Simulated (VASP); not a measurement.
W, 1 atom in the cell. Symmetry: Im-3m, No. 229, cubic system. Conventional cell: a = 3.165 Å, b = 3.165 Å, c = 3.165 Å, α = 90.00°, β = 90.00°, γ = 90.00°. W (site symmetry m-3m) has 14 W at 2.74 to 3.16 Å within 3.6 Å. 

* Program: VASP 6.6.1
* Task: single point
* Functional: PBE
* Potentials or basis: VASP PAW PBE potentials, release 64 (W_sv)
* Cutoff: 500 eV
* k mesh: 12 × 12 × 12
* Occupations: methfessel-paxton, width 0.1 eV
* Spin: no spin polarisation
* Dipole correction: no
* Further INCAR settings: ALGO = Normal; EDIFF = 1e-06; NBANDS = 13

Potentials or basis: VASP PAW PBE potentials, release 64 (W_sv).

Command:

```console
$ cat potpaw_PBE.64/W_sv/POTCAR > POTCAR
$ mpirun -np 1 vasp_std > vasp.out
```

Hardware: 1 thread of Intel Xeon 8259CL, with other jobs on the host.

How long does it take, and how much memory?

It took 16 s on 1 thread of Intel Xeon 8259CL, on a shared host, peak memory 0.13 GiB. Counts: scf iterations 11, k points 72.
